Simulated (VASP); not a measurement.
# BP in VASP: single point with r2SCAN+rVV10

Aim: the single point of BP with r2SCAN+rVV10.

Program: VASP 6.6.1. These are calculated values, not measurements. Logs are shortened: lines on timing, memory, paths and dates and some standing lists are left out, and cuts for length are marked.

## Step 1: The cell of the first run

The cell holds a slab with vacuum, 2 atoms: a = 3.219 Å, b = 3.219 Å, c = 21.400 Å, α = 90.00°, β = 90.00°, γ = 120.00°.

## Step 2: Single point, r2SCAN+rVV10

POSCAR

```
BP
1.0
    3.2194158347      0.0000000000      0.0000000000
   -1.6097079173      2.7880958982      0.0000000000
    0.0000000000      0.0000000000     21.4000000000
B P
1 1
Direct
    0.0000000000      0.0000000000      0.6571783989
    0.3333333333      0.6666666667      0.6570467077
```

INCAR.step1

```
  ALGO = Normal
  DIPOL = 0.5 0.5 0.657
  EDIFF = 1E-5
  ENCUT = 460
  GGA = PE
  GGA_COMPAT = False
  IDIPOL = 3
  ISMEAR = 0
  LASPH = True
  LCHARG = False
  LDIPOL = True
  LREAL = False
  LWAVE = True
  NBANDS = 11
  NELM = 120
  NELMDL = -8
  PREC = Accurate
  SIGMA = 0.04
```

INCAR.step2

```
  ALGO = Normal
  BPARAM = 11.95
  CPARAM = 0.0093
  DIPOL = 0.5 0.5 0.657
  EDIFF = 1E-6
  ENCUT = 460
  GGA_COMPAT = False
  IDIPOL = 3
  ISIF = 2
  ISMEAR = 0
  ISTART = 1
  IVDW_NL = 2
  LASPH = True
  LCHARG = True
  LDIPOL = True
  LELF = True
  LMIXTAU = True
  LREAL = False
  LUSE_VDW = True
  LVACPOTAV = True
  LVHAR = True
  LWAVE = False
  METAGGA = R2SCAN
  NBANDS = 11
  NELM = 120
  PREC = Accurate
  SIGMA = 0.04
```

KPOINTS

```
k-points
0
Gamma
  12 12 1
```

Potentials or basis: VASP PAW PBE potentials, release 64 (B, P).

Started as:

```bash
cat potpaw_PBE.64/B/POTCAR potpaw_PBE.64/P/POTCAR > POTCAR
cp INCAR.step1 INCAR
mpirun -np 1 vasp_std > vasp.out
cp INCAR.step2 INCAR
mpirun -np 1 vasp_std > vasp.out
```

OUTCAR:

```text
BPARAM = 11.95
   EDIFF = 1E-6
   ENCUT = 460
   ISIF = 2
   ISMEAR = 0
   ISTART = 1
   IVDW_NL = 2
   LASPH = True
   LREAL = False
   METAGGA = R2SCAN
   NELM = 120
   PREC = Accurate

 ion  position               nearest neighbor table
   1  0.000  0.000  0.657-   2 1.86   2 1.86   2 1.86
   2  0.333  0.667  0.657-   1 1.86   1 1.86   1 1.86

  LATTYP: Found a hexagonal cell.
 ALAT       =     3.2194158347
 C/A-ratio  =     6.6471686476

  Lattice vectors:

 A1 = (   3.2194158347,   0.0000000000,   0.0000000000)
 A2 = (  -1.6097079173,   2.7880958982,   0.0000000000)
 A3 = (   0.0000000000,   0.0000000000,  21.4000000000)

Analysis of symmetry for initial positions (statically):
=====================================================================
 Subroutine PRICEL returns:
 Original cell was already a primitive cell.

 Routine SETGRP: Setting up the symmetry group for a
 hexagonal supercell.

 Subroutine GETGRP returns: Found  6 space group operations
 (whereof  6 operations were pure point group operations)
 out of a pool of 24 trial point group operations.

The static configuration has the point symmetry C_3v.

Analysis of symmetry for dynamics (positions and initial velocities):
=====================================================================
 Subroutine PRICEL returns:
 Original cell was already a primitive cell.

 Routine SETGRP: Setting up the symmetry group for a
 hexagonal supercell.

 Subroutine GETGRP returns: Found  6 space group operations
 (whereof  6 operations were pure point group operations)
 out of a pool of 24 trial point group operations.

The dynamic configuration has the point symmetry C_3v.

 Subroutine INISYM returns: Found  6 space group operations
 (whereof  6 operations are pure point group operations),
 and found     1 'primitive' translations

----------------------------------------------------------------------------------------

                                     Primitive cell

  volume of cell :     192.0873

  direct lattice vectors                    reciprocal lattice vectors
     3.219415835  0.000000000  0.000000000     0.310615357  0.179333860  0.000000000
    -1.609707917  2.788095898  0.000000000     0.000000000  0.358667720  0.000000000
     0.000000000  0.000000000 21.400000000     0.000000000  0.000000000  0.046728972

  length of vectors
     3.219415835  3.219415835 21.400000000     0.358667720  0.358667720  0.046728972

  position of ions in fractional coordinates (direct lattice)
     0.000000000  0.000000000  0.657178399
     0.333333333  0.666666667  0.657046708

  ion indices of the primitive-cell ions
   primitive index   ion index
                 1           1
                 2           2

----------------------------------------------------------------------------------------

 KPOINTS: k-points

Automatic generation of k-mesh.
 Grid dimensions read from file:
 generate k-points for:   12   12    1

 Generating k-lattice:

  Cartesian coordinates                     Fractional coordinates (reciprocal lattice)
     0.025884613  0.014944488  0.000000000     0.083333333  0.000000000  0.000000000
     0.000000000  0.029888977  0.000000000     0.000000000  0.083333333  0.000000000
     0.000000000  0.000000000  0.046728972     0.000000000  0.000000000  1.000000000

  Length of vectors
     0.029888977  0.029888977  0.046728972

  Shift w.r.t. Gamma in fractional coordinates (k-lattice)
     0.000000000  0.000000000  0.000000000

 Subroutine IBZKPT returns following result:
 ===========================================

 Found     19 irreducible k-points:

 Following reciprocal coordinates:
            Coordinates               Weight
  0.000000  0.000000  0.000000      1.000000
  0.083333 -0.000000  0.000000      6.000000
  0.166667  0.000000  0.000000      6.000000
  0.250000  0.000000  0.000000      6.000000
  0.333333  0.000000  0.000000      6.000000
  0.416667  0.000000  0.000000      6.000000
[... 11 lines left out ...]
  0.333333  0.250000  0.000000     12.000000
  0.333333  0.333333  0.000000      2.000000
   k-points           NKPTS =     19   k-points in BZ     NKDIM =     19   number of bands    NBANDS=     11
   number of dos      NEDOS =    301   number of ions     NIONS =      2
   total plane-waves  NPLWV =  86400
   dimension x,y,z NGX =    24 NGY =   24 NGZ =  150
   dimension x,y,z NGXF=    48 NGYF=   48 NGZF=  300
   ions per type =               1   1
   NGX,Y,Z   is equivalent  to a cutoff of  12.39, 12.39, 11.65 a.u.
   NGXF,Y,Z  is equivalent  to a cutoff of  24.79, 24.79, 23.31 a.u.
 SYSTEM =  unknown system
   PREC   = accura    normal or accurate (medium, high low for compatibility)
   ISTART =      1    job   : 0-new  1-cont  2-samecut
   ICHARG =      0    charge: 1-file 2-atom 10-const
   ISPIN  =      1    spin polarized calculation?
   LNONCOLLINEAR =      F non collinear calculations
   LSORBIT =      F    spin-orbit coupling
   LASPH  =      T    aspherical Exc in radial PAW
   ENCUT  =  460.0 eV  33.81 Ry    5.81 a.u.   5.63  5.63 37.42*2*pi/ulx,y,z
   NELM   =    120;   NELMIN=  2; NELMDL=  0     # of ELM steps
   EDIFF  = 0.1E-05   stopping-criterion for ELM
   LREAL  =      F    real-space projection
   EDIFFG = 0.1E-04   stopping-criterion for IOM
   NSW    =      0    number of steps for IOM
   IBRION =     -1    ionic relax: 0-MD 1-quasi-New 2-CG
   NFREE  =      0    steps in history (QN), initial steepest desc. (CG)
   ISIF   =      2    stress and relaxation
   ISYM   =      2    0-nonsym 1-usesym 2-fastsym
   POTIM  = 0.5000    time-step for ionic-motion
   TEBEG  =    0.0;   TEEND  =   0.0 temperature during run
   PSTRESS=    0.0 pullay stress
   NELECT =       8.0000    total number of electrons
   NUPDOWN=      -1.0000    fix difference up-down
   EMIN   =  10.00;   EMAX   =-10.00  energy-range for DOS
   EFERMI =   0.00;   METHOD = LEGACY
   ISMEAR =     0;   SIGMA  =   0.04  broadening in eV -4-tet -1-fermi 0-gaus
   EFERMI_NEDOS =   21; number of points for ismear=-14 and -15
   IALGO  =     38    algorithm
   IMIX   =      4    mixing-type and parameters
     AMIX     =   0.40;   BMIX     =  1.00
     AMIX_MAG =   1.60;   BMIX_MAG =  1.00
  volume/ion in A,a.u.               =      96.04       648.13
  Fermi-wavevector in a.u.,A,eV,Ry     =   0.567464  1.072352  4.381292  0.322016
  Thomas-Fermi vector in A             =   1.606287
   LORBIT       =      0    0 simple, 1 ext, 2 COOP (PROOUT), +10 PAW based schemes
   METAGGA = R2SCAN    functional components
   LHFCALC =     F    Hartree Fock is set to
   AEXX    =    0.0000 exact exchange contribution
   IVDW_NL    =     2    kernel type
   BPARAM     =11.9500
   IVDW    =     0    specifies the selected vdW correction
   LEPSILON=     F    determine dielectric tensor
   LRPA    =     F    only Hartree local field effects (RPA)
 non-spin polarized calculation
 Gauss-broadening in eV      SIGMA  =   0.04
  energy-cutoff  :      460.00
  volume of cell :      192.09
 maximum number of plane-waves:      4335
 NGX is ok and might be reduce to    24
   NGX = 11   NGY = 11   NGZ = 75

 number of electron       8.0000000 magnetization

 dipolmoment           0.000000      0.000000      0.000011 electrons x Angstroem

 Free energy of the ion-electron system (eV)
  ---------------------------------------------------
  ext. energy  EPLUGINS =         0.00000000
  ---------------------------------------------------
  free energy    TOTEN  =       -16.21077458 eV

  energy without entropy =      -16.21077458  energy(sigma->0) =      -16.21077458

 E-fermi :  -3.5731     XC(G=0):  -1.9667

 val. band max:       -3.7785454464   @ k =   0.3333   0.3333   0.0000
 cond. band min:      -2.6621474279   @ k =   0.3333   0.3333   0.0000
 fundamental gap:      1.1163980186
 Fermi energy:        -3.5731076764

 k-point     1 :       0.0000    0.0000    0.0000
  band No.  band energies     occupation
      1     -18.1473      2.00000
      2      -8.1041      2.00000
      3      -5.5281      2.00000
      4      -5.5281      2.00000
      5       0.3693      0.00000
      6       1.1966      0.00000
      7       1.1966      0.00000
      8       1.5359      0.00000
      9       1.7020      0.00000
     10       2.3066      0.00000
     11       2.6438      0.00000

 k-point     2 :       0.0833   -0.0000    0.0000
  band No.  band energies     occupation
      1     -18.0358      2.00000
      2      -7.9830      2.00000
      3      -6.0893      2.00000
      4      -5.7410      2.00000
      5       0.4827      0.00000
      6       1.0393      0.00000
      7       1.6489      0.00000
      8       1.6688      0.00000
      9       1.8452      0.00000
     10       2.7261      0.00000
     11       2.7762      0.00000

 k-point     3 :       0.1667    0.0000    0.0000
  band No.  band energies     occupation
      1     -17.7042      2.00000
      2      -7.6228      2.00000
      3      -7.4132      2.00000
      4      -6.2341      2.00000
      5       0.5009      0.00000
      6       1.0050      0.00000
      7       2.0655      0.00000
      8       2.2514      0.00000
      9       2.8552      0.00000
     10       3.1658      0.00000
     11       3.3135      0.00000
[... 197 lines left out ...]
 k-point    18 :       0.3333    0.2500    0.0000
  band No.  band energies     occupation
      1     -14.7650      2.00000
      2     -12.0834      2.00000
      3      -9.8649      2.00000
      4      -4.2649      2.00000
      5      -2.2148      0.00000
      6       3.1410      0.00000
      7       3.3807      0.00000
      8       4.7745      0.00000
      9       5.8857      0.00000
     10       6.5836      0.00000
     11       6.6821      0.00000

 k-point    19 :       0.3333    0.3333    0.0000
  band No.  band energies     occupation
      1     -14.4828      2.00000
      2     -12.1894      2.00000
      3     -10.2951      2.00000
      4      -3.7785      2.00000
      5      -2.6621      0.00000
      6       3.0026      0.00000
      7       4.0104      0.00000
      8       5.2206      0.00000
      9       6.4631      0.00000
     10       7.4219      0.00000
     11       7.5813      0.00000

------------------------ aborting loop because EDIFF is reached ----------------------------------------

  FORCE on cell =-STRESS in cart. coord.  units (eV):
  Direction    XX          YY          ZZ          XY          YZ          ZX
  --------------------------------------------------------------------------------------
  -------------------------------------------------------------------------------------
  Total       -0.6631016     -0.6631016     -0.0097709     -0.0000000      0.0000000      0.0000000
  in kB       -5.5308525     -5.5308525     -0.0814983     -0.0000000      0.0000000      0.0000000
  external PRESSURE =      -3.7144011 kB  Pullay stress =       0.0000000 kB

 VOLUME and BASIS-vectors are now :
 -----------------------------------------------------------------------------
  energy-cutoff  :      460.00
  volume of cell :      192.09
      direct lattice vectors                 reciprocal lattice vectors
     3.219415835  0.000000000  0.000000000     0.310615357  0.179333860  0.000000000
    -1.609707917  2.788095898  0.000000000     0.000000000  0.358667720  0.000000000
     0.000000000  0.000000000 21.400000000     0.000000000  0.000000000  0.046728972

 POSITION                                       TOTAL-FORCE (eV/Angst)
 -----------------------------------------------------------------------------------
      0.00000      0.00000     14.06362        -0.000000     -0.000000     -0.008296
     -0.00000      1.85873     14.06080         0.000000      0.000000      0.008296
 -----------------------------------------------------------------------------------
    total drift:                                0.000001     -0.000001      0.000129

  FREE ENERGIE OF THE ION-ELECTRON SYSTEM (eV)
  ---------------------------------------------------
  free  energy   TOTEN  =       -16.2107745820 eV

  energy  without entropy=      -16.2107745820  energy(sigma->0) =      -16.21077458

 vacuum level on the upper side and lower side of the slab         1.510         1.510
```

Wall time 7.2 min (1 thread of Intel Xeon (Emerald Rapids), shared host); peak memory 0.62 GiB.

What came out:

| Quantity | Value |
| --- | --- |
| Free energy | -16.2108 eV |
| Largest force | 0.008 eV/Å |
| Band gap on the k mesh | 1.12 eV |

Forces in eV/Å, atoms in the order of the input:
```
B    0.000  0.000 -0.008
P    0.000  0.000  0.008
```

Caveat: the PAW data sets were made with another functional, which shifts forces and pressure a little.
